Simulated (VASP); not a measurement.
# Ta in VASP: a series of runs

Runs on Ta. Level: LDA. Tasks: single point.

All numbers are computed with VASP 6.6.1; they aren't measurements. Logs are shortened: lines on timing, memory, paths and dates and some standing lists are left out, and cuts for length are marked.

## 1. The cell of the first run

The cell holds a slab with vacuum, 3 atoms: a = 2.818 Å, b = 2.818 Å, c = 20.602 Å, α = 90.00°, β = 90.00°, γ = 109.47°.

## 2. Single point, LDA

INCAR reads:

```
SYSTEM = Ta
ALGO = Normal
DIPOL = 0.5 0.5 0.500
EDIFF = 1E-6
ENCUT = 520
IDIPOL = 3
ISIF = 2
ISMEAR = -1
LASPH = .True.
LCHARG = .False.
LDIPOL = .True.
LREAL = .False.
LWAVE = .False.
NBANDS = 24
NELM = 60
PREC = Accurate
SIGMA = 0.1
```

KPOINTS reads:

```
k-points
0
Gamma
  15 15 1
  0 0 0
```

POSCAR reads:

```
Ta
1.0
    2.8181880382      0.0000000000      0.0000000000
   -0.9393960127      2.6570131632      0.0000000000
    0.0000000000      0.0000000000     20.6021000000
Ta
3
Direct
    0.0000000000      0.0000000000      0.3883103714
    0.5000000000      0.5000000000      0.5000000000
    0.0000000000      0.0000000000      0.6116896286
```

Potentials or basis: VASP PAW LDA potentials, release 64 (Ta_pv).

On the command line:

```sh
cat potpaw_LDA.64/Ta_pv/POTCAR > POTCAR
mpirun -np 1 vasp_std > vasp.out
```

OUTCAR:

```text
SYSTEM = Ta
   EDIFF = 1E-6
   ENCUT = 520
   ISIF = 2
   ISMEAR = -1
   LASPH = .True.
   LREAL = .False.
   NELM = 60
   PREC = Accurate

 ion  position               nearest neighbor table
   1  0.000  0.000  0.388-   2 2.82   2 2.82   2 3.25   2 3.25
   2  0.500  0.500  0.500-   1 2.82   3 2.82   1 2.82   3 2.82   1 3.25   3 3.25   1 3.25   3 3.25

   3  0.000  0.000  0.612-   2 2.82   2 2.82   2 3.25   2 3.25

  LATTYP: Found a base centered orthorhombic cell.
 ALAT       =     3.2541632449
 B/A-ratio  =     1.4142135624
 C/A-ratio  =     6.3309976942

  Lattice vectors:

 A1 = (   2.8181880382,   0.0000000000,   0.0000000000)
 A2 = (  -0.9393960127,   2.6570131632,   0.0000000000)
 A3 = (   0.0000000000,   0.0000000000,  20.6021000000)

Analysis of symmetry for initial positions (statically):
=====================================================================
 Subroutine PRICEL returns:
 Original cell was already a primitive cell.

 Routine SETGRP: Setting up the symmetry group for a
 base centered orthorhombic supercell.

 Subroutine GETGRP returns: Found  8 space group operations
 (whereof  8 operations were pure point group operations)
 out of a pool of  8 trial point group operations.

The static configuration has the point symmetry D_2h.

Analysis of symmetry for dynamics (positions and initial velocities):
=====================================================================
 Subroutine PRICEL returns:
 Original cell was already a primitive cell.

 Routine SETGRP: Setting up the symmetry group for a
 base centered orthorhombic supercell.

 Subroutine GETGRP returns: Found  8 space group operations
 (whereof  8 operations were pure point group operations)
 out of a pool of  8 trial point group operations.

The dynamic configuration has the point symmetry D_2h.

 Subroutine INISYM returns: Found  8 space group operations
 (whereof  8 operations are pure point group operations),
 and found     1 'primitive' translations

----------------------------------------------------------------------------------------

                                     Primitive cell

  volume of cell :     154.2678

  direct lattice vectors                    reciprocal lattice vectors
     2.818188038  0.000000000  0.000000000     0.354837927  0.125454152  0.000000000
    -0.939396013  2.657013163  0.000000000     0.000000000  0.376362456  0.000000000
     0.000000000  0.000000000 20.602100000     0.000000000  0.000000000  0.048538741

  length of vectors
     2.818188038  2.818188038 20.602100000     0.376362456  0.376362456  0.048538741

  position of ions in fractional coordinates (direct lattice)
     0.000000000  0.000000000  0.388310371
     0.500000000  0.500000000  0.500000000
     0.000000000  0.000000000  0.611689629

  ion indices of the primitive-cell ions
   primitive index   ion index
                 1           1
                 2           2
                 3           3

----------------------------------------------------------------------------------------

 KPOINTS: k-points

Automatic generation of k-mesh.
 Grid dimensions read from file:
 generate k-points for:   15   15    1

 Generating k-lattice:

  Cartesian coordinates                     Fractional coordinates (reciprocal lattice)
     0.023655862  0.008363610  0.000000000     0.066666667  0.000000000  0.000000000
     0.000000000  0.025090830  0.000000000     0.000000000  0.066666667  0.000000000
     0.000000000  0.000000000  0.048538741     0.000000000  0.000000000  1.000000000

  Length of vectors
     0.025090830  0.025090830  0.048538741

  Shift w.r.t. Gamma in fractional coordinates (k-lattice)
     0.000000000  0.000000000  0.000000000

 Subroutine IBZKPT returns following result:
 ===========================================

 Found     64 irreducible k-points:

 Following reciprocal coordinates:
            Coordinates               Weight
  0.000000  0.000000  0.000000      1.000000
  0.066667  0.000000  0.000000      4.000000
  0.133333 -0.000000  0.000000      4.000000
  0.200000  0.000000  0.000000      4.000000
  0.266667 -0.000000  0.000000      4.000000
  0.333333  0.000000  0.000000      4.000000
[... 16 lines left out ...]
  0.133333  0.133333  0.000000      2.000000
  0.200000  0.133333  0.000000      4.000000
 [... further k-points ...]
   k-points           NKPTS =     64   k-points in BZ     NKDIM =     64   number of bands    NBANDS=     24
   number of dos      NEDOS =    301   number of ions     NIONS =      3
   total plane-waves  NPLWV =  92160
   dimension x,y,z NGX =    24 NGY =   24 NGZ =  160
   dimension x,y,z NGXF=    48 NGYF=   48 NGZF=  320
   ions per type =               3
   NGX,Y,Z   is equivalent  to a cutoff of  14.16, 14.16, 12.91 a.u.
   NGXF,Y,Z  is equivalent  to a cutoff of  28.32, 28.32, 25.82 a.u.
 SYSTEM =  Ta
   PREC   = accura    normal or accurate (medium, high low for compatibility)
   ISTART =      0    job   : 0-new  1-cont  2-samecut
   ICHARG =      2    charge: 1-file 2-atom 10-const
   ISPIN  =      1    spin polarized calculation?
   LNONCOLLINEAR =      F non collinear calculations
   LSORBIT =      F    spin-orbit coupling
   LASPH  =      T    aspherical Exc in radial PAW
   ENCUT  =  520.0 eV  38.22 Ry    6.18 a.u.   5.24  5.24 38.31*2*pi/ulx,y,z
   NELM   =     60;   NELMIN=  2; NELMDL= -5     # of ELM steps
   EDIFF  = 0.1E-05   stopping-criterion for ELM
   LREAL  =      F    real-space projection
   EDIFFG = 0.1E-04   stopping-criterion for IOM
   NSW    =      0    number of steps for IOM
   IBRION =     -1    ionic relax: 0-MD 1-quasi-New 2-CG
   NFREE  =      0    steps in history (QN), initial steepest desc. (CG)
   ISIF   =      2    stress and relaxation
   ISYM   =      2    0-nonsym 1-usesym 2-fastsym
   POTIM  = 0.5000    time-step for ionic-motion
   TEBEG  =    0.0;   TEEND  =   0.0 temperature during run
   PSTRESS=    0.0 pullay stress
   NELECT =      33.0000    total number of electrons
   NUPDOWN=      -1.0000    fix difference up-down
   EMIN   =  10.00;   EMAX   =-10.00  energy-range for DOS
   EFERMI =   0.00;   METHOD = LEGACY
   ISMEAR =    -1;   SIGMA  =   0.10  broadening in eV -4-tet -1-fermi 0-gaus
   EFERMI_NEDOS =   21; number of points for ismear=-14 and -15
   IALGO  =     38    algorithm
   IMIX   =      4    mixing-type and parameters
     AMIX     =   0.40;   BMIX     =  1.00
     AMIX_MAG =   1.60;   BMIX_MAG =  1.00
  volume/ion in A,a.u.               =      51.42       347.02
  Fermi-wavevector in a.u.,A,eV,Ry     =   0.979087  1.850205 13.042688  0.958610
  Thomas-Fermi vector in A             =   2.109912
   LORBIT       =      0    0 simple, 1 ext, 2 COOP (PROOUT), +10 PAW based schemes
   GGA     = CA    functional components
   LHFCALC =     F    Hartree Fock is set to
   AEXX    =    0.0000 exact exchange contribution
   IVDW    =     0    specifies the selected vdW correction
   LEPSILON=     F    determine dielectric tensor
   LRPA    =     F    only Hartree local field effects (RPA)
 non-spin polarized calculation
  energy-cutoff  :      520.00
  volume of cell :      154.27
 maximum number of plane-waves:      4184
 NGX is ok and might be reduce to    24

 dipolmoment           0.000000      0.000000      0.000000 electrons x Angstroem

 number of electron      33.0000005 magnetization

 dipolmoment           0.000000      0.000000     -0.000000 electrons x Angstroem

 Free energy of the ion-electron system (eV)
  ---------------------------------------------------
  ext. energy  EPLUGINS =         0.00000000
  ---------------------------------------------------
  free energy    TOTEN  =       -36.02480427 eV

  energy without entropy =      -35.89912795  energy(sigma->0) =      -35.96196611

 E-fermi :  -1.1720     XC(G=0):  -5.4851

 val. band max:       -1.1799607877   @ k =   0.4667   0.2667   0.0000
 cond. band min:      -1.1674287674   @ k =  -0.4667   0.2667   0.0000
 fundamental gap:      0.0125320203
 Fermi energy:        -1.1720087782

 k-point     1 :       0.0000    0.0000    0.0000
  band No.  band energies     occupation
      1     -35.4828      2.00000
      2     -35.1529      2.00000
      3     -34.6393      2.00000
      4     -34.5764      2.00000
      5     -34.4734      2.00000
      6     -34.3507      2.00000
[... 16 lines left out ...]
     23       2.2447      0.00000
     24       2.5307      0.00000

 k-point     2 :       0.0667    0.0000    0.0000
  band No.  band energies     occupation
      1     -35.4703      2.00000
      2     -35.1539      2.00000
      3     -34.6587      2.00000
      4     -34.6235      2.00000
      5     -34.4534      2.00000
      6     -34.3753      2.00000
[... 16 lines left out ...]
     23       2.2838      0.00000
     24       2.5506      0.00000

 k-point     3 :       0.1333   -0.0000    0.0000
  band No.  band energies     occupation
      1     -35.4349      2.00000
      2     -35.1594      2.00000
      3     -34.7368      2.00000
      4     -34.7298      2.00000
      5     -34.4349      2.00000
      6     -34.4328      2.00000
[... 16 lines left out ...]
     23       2.1584      0.00000
     24       2.5427      0.00000
[... 514 lines left out ...]
 k-point    23 :       0.1333    0.1333    0.0000
  band No.  band energies     occupation
      1     -35.3560      2.00000
      2     -35.1969      2.00000
      3     -34.8894      2.00000
      4     -34.8132      2.00000
      5     -34.5429      2.00000
      6     -34.5389      2.00000
[... 16 lines left out ...]
     23       2.9069      0.00000
     24       2.9819      0.00000

 k-point    24 :       0.2000    0.1333    0.0000
  band No.  band energies     occupation
      1     -35.3057      2.00000
      2     -35.2219      2.00000
      3     -34.9890      2.00000
      4     -34.9213      2.00000
      5     -34.6286      2.00000
      6     -34.6205      2.00000
[... 16 lines left out ...]
     23       3.2559      0.00000
     24       3.2645      0.00000

 [... further k-points ...]

------------------------ aborting loop because EDIFF is reached ----------------------------------------

 vacuum level on the upper side and lower side of the slab       (xc-potential included)        -0.175        -0.175

  FORCE on cell =-STRESS in cart. coord.  units (eV):
  Direction    XX          YY          ZZ          XY          YZ          ZX
  --------------------------------------------------------------------------------------
  -------------------------------------------------------------------------------------
  Total       -4.8648619     -4.7049037     -2.0107194      0.2262150      0.0000000      0.0000000
  in kB      -50.5249545    -48.8636782    -20.8827117      2.3493996      0.0000000      0.0000000
  external PRESSURE =     -40.0904481 kB  Pullay stress =       0.0000000 kB

 VOLUME and BASIS-vectors are now :
 -----------------------------------------------------------------------------
  energy-cutoff  :      520.00
  volume of cell :      154.27
      direct lattice vectors                 reciprocal lattice vectors
     2.818188038  0.000000000  0.000000000     0.354837927  0.125454152  0.000000000
    -0.939396013  2.657013163  0.000000000     0.000000000  0.376362456  0.000000000
     0.000000000  0.000000000 20.602100000     0.000000000  0.000000000  0.048538741

 POSITION                                       TOTAL-FORCE (eV/Angst)
 -----------------------------------------------------------------------------------
      0.00000      0.00000      8.00001         0.000000      0.000000      0.433257
      0.93940      1.32851     10.30105         0.000000      0.000000      0.000000
      0.00000      0.00000     12.60209        -0.000000     -0.000000     -0.433257
 -----------------------------------------------------------------------------------
    total drift:                               -0.000000      0.000000     -0.000000

  FREE ENERGIE OF THE ION-ELECTRON SYSTEM (eV)
  ---------------------------------------------------
  free  energy   TOTEN  =       -36.0248042676 eV

  energy  without entropy=      -35.8991279485  energy(sigma->0) =      -35.96196611

 vacuum level on the upper side and lower side of the slab         3.736         3.736
```

Wall time 4.8 min (1 thread of Intel Xeon Platinum 8259CL at 2.50GHz (Skylake/Cascade Lake), shared host); peak memory 0.34 GiB.

Results:

```
Free energy            : -36.0248 eV
Largest force          : 0.433 eV/Å
Band gap on the k mesh : zero (an odd number of electrons rules out a gap without spin polarisation)
```

Forces in eV/Å, atoms in the order of the input:
```
Ta   0.000  0.000  0.433
Ta   0.000  0.000  0.000
Ta   0.000  0.000 -0.433
```

Levels at points of the mesh, in eV from the Fermi level:
| k point | band 12 | band 13 | band 14 | band 15 | band 16 | band 17 | band 18 | band 19 | band 20 | band 21 |
| --- | --- | --- | --- | --- | --- | --- | --- | --- | --- | --- |
| (0.00, 0.00, 0.00) | -4.73 | -1.61 | -0.89 | -0.57 | -0.32 | 0.06 | 0.32 | 1.13 | 1.28 | 3.28 |

Caveat: spin-orbit coupling is left out, which moves the levels of the heavy elements.

## 3. Single point, LDA

INCAR reads:

```
ALGO = Normal ; DIPOL = 0.5 0.5 0.500
EDIFF = 1E-6 ; ENCUT = 520
IDIPOL = 3 ; ISIF = 2
ISMEAR = -1 ; LASPH = T
LCHARG = F ; LDIPOL = T
LREAL = F ; LWAVE = F
NBANDS = 24 ; NELM = 80
PREC = Accurate ; SIGMA = 0.1
```

KPOINTS reads:

```
k-points
0
Gamma
  15 15 1
```

POSCAR reads:

```
Ta
1.0
    2.8181880382      0.0000000000      0.0000000000
   -0.9393960127      2.6570131633      0.0000000000
    0.0000000000      0.0000000000     20.6021000000
Ta
3
Direct
    0.0000000000      0.0000000000      0.3918156972
    0.5000000000      0.5000000000      0.4999999802
    0.0000000000      0.0000000000      0.6081843226
```

Potentials or basis: VASP PAW LDA potentials, release 64 (Ta_pv).

On the command line:

```sh
cat potpaw_LDA.64/Ta_pv/POTCAR > POTCAR
mpirun -np 1 vasp_std > vasp.out
```

It took 6.2 min on 1 thread of Intel Xeon Platinum 8259CL at 2.50GHz (Skylake/Cascade Lake), shared host; peak memory 0.35 GiB.

Results (log left out):

| Item | Value |
| --- | --- |
| Free energy | -36.0534 eV |
| Largest force | 0.053 eV/Å |
| Band gap on the k mesh | zero (an odd number of electrons rules out a gap without spin polarisation) |

Forces in eV/Å, atoms in the order of the input:
```
Ta   0.000  0.000 -0.053
Ta   0.000  0.000  0.000
Ta   0.000  0.000  0.053
```

Levels at points of the mesh, in eV from the Fermi level:
| k point | band 12 | band 13 | band 14 | band 15 | band 16 | band 17 | band 18 | band 19 | band 20 | band 21 |
| --- | --- | --- | --- | --- | --- | --- | --- | --- | --- | --- |
| (0.00, 0.00, 0.00) | -4.79 | -1.77 | -0.92 | -0.56 | -0.35 | 0.17 | 0.52 | 1.00 | 1.40 | 3.26 |

Caveat: spin-orbit coupling is left out, which moves the levels of the heavy elements.

## 4. Single point, LDA

INCAR reads:

```
SYSTEM = Ta
ALGO     = Normal         ! electronic algorithm
DIPOL    = 0.5 0.5 0.500
EDIFF    = 1E-6           ! SCF threshold, eV
ENCUT    = 520            ! plane-wave cutoff, eV
IDIPOL   = 3            
ISIF     = 2              ! what is computed and relaxed
ISMEAR   = -1             ! smearing method
LASPH    = .True.         ! aspherical terms in the spheres
LCHARG   = .False.        ! write CHGCAR
LDIPOL   = .True.       
LREAL    = .False.        ! projectors in reciprocal space
LWAVE    = .False.        ! write WAVECAR
NBANDS   = 24             ! bands
NELM     = 100            ! most SCF steps
PREC     = Accurate       ! precision mode
SIGMA    = 0.1            ! smearing width, eV
```

KPOINTS reads:

```
k-points
0
Gamma
  15 15 1
  0 0 0
```

POSCAR is that of step 3.

On the command line:

```sh
cat potpaw_LDA.64/Ta_pv/POTCAR > POTCAR
mpirun -np 1 vasp_std > vasp.out
```

It took 5.9 min on 1 thread of Intel Xeon Platinum 8259CL at 2.50GHz (Skylake/Cascade Lake), shared host; peak memory 0.34 GiB.

Results (log left out):

```yaml
Free_energy: -36.0534 eV
Largest_force: 0.053 eV/Å
Band_gap_on_the_k_mesh: zero (an odd number of electrons rules out a gap without spin polarisation)
```

Forces on the atoms (eV/Å):
```
Ta   0.000  0.000 -0.053
Ta   0.000  0.000  0.000
Ta   0.000  0.000  0.053
```

Levels at points of the mesh, in eV from the Fermi level:
```csv
k point,band 12,band 13,band 14,band 15,band 16,band 17,band 18,band 19,band 20,band 21
"(0.00, 0.00, 0.00)",-4.79,-1.77,-0.92,-0.56,-0.35,0.17,0.52,1.00,1.40,3.26
```

Caveat: spin-orbit coupling is left out, which moves the levels of the heavy elements.

## 5. Single point, LDA

INCAR reads:

```
  PREC = Accurate
  ENCUT = 520
  EDIFF = 1E-6
  ISMEAR = -1
  SIGMA = 0.1
  LREAL = F
  LASPH = T
  NELM = 100
  ALGO = Normal
  ISIF = 2
  LWAVE = F
  LCHARG = F
  LDIPOL = T
  IDIPOL = 3
  DIPOL = 0.5 0.5 0.500
  GGA = CA
  EFIELD = -0.5
  NBANDS = 24
```

KPOINTS reads:

```
regular mesh
0
Gamma
  15 15 1
```

POSCAR, as its differences from that of step 4:

```diff
@@ -3,3 +3,3 @@
     2.8181880382      0.0000000000      0.0000000000
-   -0.9393960127      2.6570131633      0.0000000000
+   -0.9393960127      2.6570131632      0.0000000000
     0.0000000000      0.0000000000     20.6021000000
```

On the command line:

```sh
cat potpaw_LDA.64/Ta_pv/POTCAR > POTCAR
mpirun -np 1 vasp_std > vasp.out
```

Wall time 6.5 min (1 thread of Intel Xeon Platinum 8259CL at 2.50GHz (Skylake/Cascade Lake), shared host); peak memory 0.35 GiB.

The run converged. Its results:

```yaml
Free_energy: -36.0978 eV
Largest_force: 0.081 eV/Å
Band_gap_on_the_k_mesh: zero (an odd number of electrons rules out a gap without spin polarisation)
```

Forces in eV/Å, atoms in the order of the input:
```
Ta   0.000  0.000 -0.081
Ta   0.000  0.000  0.044
Ta   0.000  0.000  0.037
```

Levels at points of the mesh, in eV from the Fermi level:
| k point | band 12 | band 13 | band 14 | band 15 | band 16 | band 17 | band 18 | band 19 | band 20 | band 21 |
| --- | --- | --- | --- | --- | --- | --- | --- | --- | --- | --- |
| (0.00, 0.00, 0.00) | -4.79 | -1.77 | -0.92 | -0.59 | -0.32 | 0.17 | 0.52 | 1.00 | 1.40 | 3.25 |

Caveat: spin-orbit coupling is left out, which moves the levels of the heavy elements.

## 6. Overview

```csv
cell,electric field (eV/Å),gap on the mesh (eV),largest force (eV/Å)
"a = 2.818, b = 2.818, c = 20.602 Å, angles 90.0, 90.0, 109.5°, 3 atoms, atomic positions A",-,none,0.43
"a = 2.818, b = 2.818, c = 20.602 Å, angles 90.0, 90.0, 109.5°, 3 atoms, atomic positions B",-,none,0.05
"a = 2.818, b = 2.818, c = 20.602 Å, angles 90.0, 90.0, 109.5°, 3 atoms, atomic positions B",-0.5 eV/Å,none,0.08
```

Alike in all rows: task single point; level LDA; potentials or basis VASP PAW LDA potentials, release 64 (Ta_pv); no spin polarisation; k mesh 15 × 15 × 1; cutoff (eV) 520; smearing fermi-dirac 0.1 eV.

Caveats: spin-orbit coupling is left out, which moves the levels of the heavy elements.

Total energies depend on the potentials used, so only differences within one code and one set of settings carry meaning.
